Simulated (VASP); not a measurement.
# AlSi11HO24 (a cell with a defect) in VASP: a series of runs, part 2 of 2

VASP 6.6.1.

### Step 3. Single point, PBE

Contents of INCAR:

```
  ALGO = Normal
  EDIFF = 1E-6
  ENCUT = 520
  GGA = PE
  GGA_COMPAT = False
  ISIF = 2
  ISMEAR = -1
  LASPH = True
  LCHARG = True
  LELF = True
  LREAL = Auto
  LVHAR = True
  LWAVE = False
  NBANDS = 120
  NELECT = 191.0
  NELM = 120
  PREC = Accurate
  SIGMA = 0.01
```

Contents of KPOINTS:

```
Automatic mesh
0
Gamma
  1 1 1
  0.25 0.25 0.25
```

Contents of POSCAR:

```
AlSi11HO24
1.0
   -2.5104095144      4.3481568267      5.5092742089
    5.0208190287      0.0000000000      5.5092742089
    5.0208190287      8.6963136534      0.0000000000
Si O Al H
11 24 1 1
Direct
    0.4024573680      0.9074939250      0.0424216469
    0.9202470233      0.4162440858      0.2774455092
   -0.0011916851     -0.0116979230      0.2620964747
    0.5082882613      0.4922212833      0.0031372521
    0.0977302763      0.5582976767      0.4510111710
    0.5937771082      0.0616537178      0.2012478562
    0.4077787317      0.9481262382      0.5349536509
    0.9119579714      0.4243393472      0.7811387583
    0.0044793581     -0.0008516059      0.7650945169
    0.1103673375      0.5644237692      0.9397043919
    0.5986614131      0.0637557207      0.7127259795
    0.0774287926      0.4654516333      0.3324304967
    0.5591246169      0.9512116727      0.1004438386
    0.0596437349      0.7960209321      0.3891076008
    0.5698190371      0.2944821788      0.1247269757
    0.1804545003      0.0111981697      0.1163944152
    0.7023950324      0.5163286308      0.3579431227
    0.3136309074      0.4683903078      0.4762830264
    0.8155014829      0.9668814519      0.2200964964
    0.4236230428      0.6733152462      0.0788574470
    0.9405166262      0.1802047610      0.3240420041
    0.4333425338      0.0340578408      0.3591837627
    0.9662654348      0.4981198704      0.1000029378
    0.0781928871      0.4781240207      0.8228794044
    0.5618342763      1.0206123193      0.5787982741
    0.0708945330      0.8023618544      0.8878284997
    0.5489664674      0.3141617597      0.6769554991
    0.1838466749      0.0345700128      0.6193986164
    0.6949347841      0.5302541216      0.8638142780
    0.3435892690      0.4689617235      0.9376780525
    0.8239786625      0.9769592470      0.7183690086
    0.4524193118      0.7124183229      0.5794223449
    0.9327528720      0.1877523241      0.8330949467
    0.4426270325      0.0009354800      0.8659021080
    0.9341530410      0.5054725650      0.6057962778
    0.5054507148      0.5128370745      0.5101427810
    0.4808697194      0.3643289998      0.7656996552
```

Potentials or basis: VASP PAW PBE potentials, release 64 (Si, O, Al, H).

Command:

```sh
$ cat potpaw_PBE.64/Si/POTCAR potpaw_PBE.64/O/POTCAR potpaw_PBE.64/Al/POTCAR potpaw_PBE.64/H/POTCAR > POTCAR
$ mpirun -np 1 vasp_std > vasp.out
```

Wall time 3.8 min (1 thread of Intel Xeon (Emerald Rapids), shared host); peak memory 0.56 GiB.

The run converged. Its results:

```yaml
Free_energy: -287.1971 eV
Largest_force: 0.060 eV/Å
```

Forces on the atoms (eV/Å):
```
Si   0.017 -0.010  0.004
Si  -0.025 -0.016  0.008
Si   0.008  0.006 -0.005
Si   0.001  0.024 -0.014
Si   0.000 -0.024 -0.008
Si  -0.010 -0.002  0.005
Si   0.024 -0.033  0.037
Si   0.016  0.000  0.007
Si  -0.004  0.014 -0.005
Si  -0.008  0.005 -0.012
Si   0.003 -0.025  0.019
O    0.011  0.002 -0.002
O    0.013 -0.009  0.001
O   -0.015 -0.001 -0.008
O   -0.008 -0.016 -0.006
O    0.002  0.012 -0.003
O    0.044  0.012 -0.031
O   -0.009  0.039  0.036
O    0.015  0.004  0.006
O   -0.006 -0.013  0.009
O    0.002 -0.010  0.008
O   -0.008  0.010  0.001
O   -0.006  0.015  0.009
O    0.001 -0.011 -0.011
O    0.003 -0.019 -0.023
O   -0.012 -0.009 -0.004
O   -0.032 -0.010 -0.014
O   -0.005  0.015 -0.003
O   -0.002  0.005 -0.004
O   -0.009  0.001  0.008
O    0.006  0.017  0.015
O   -0.044  0.004 -0.040
O    0.000 -0.008  0.003
O   -0.004  0.009  0.003
O   -0.005  0.003  0.009
Al  -0.009  0.004 -0.008
H    0.053  0.014  0.012
```

Levels at points of the mesh, in eV from the Fermi level:
```csv
k point,band 92,band 93,band 94,band 95,band 96,band 97,band 98,band 99
"(0.25, 0.25, 0.25)",-0.31,-0.21,-0.15,-0.10,0.00,6.08,7.81,8.21
```

Caveat: the k points lie up to 0.92 Å⁻¹ apart, too coarse for converged energies and pressures of a metal; the cell carries a net charge on a neutralising background, which shifts energy and pressure; the cell is charged against a uniform background, so pressure and absolute levels hang on convention; an odd number of electrons without spin polarisation forces a metal; a magnetic or distorted state may lie lower.
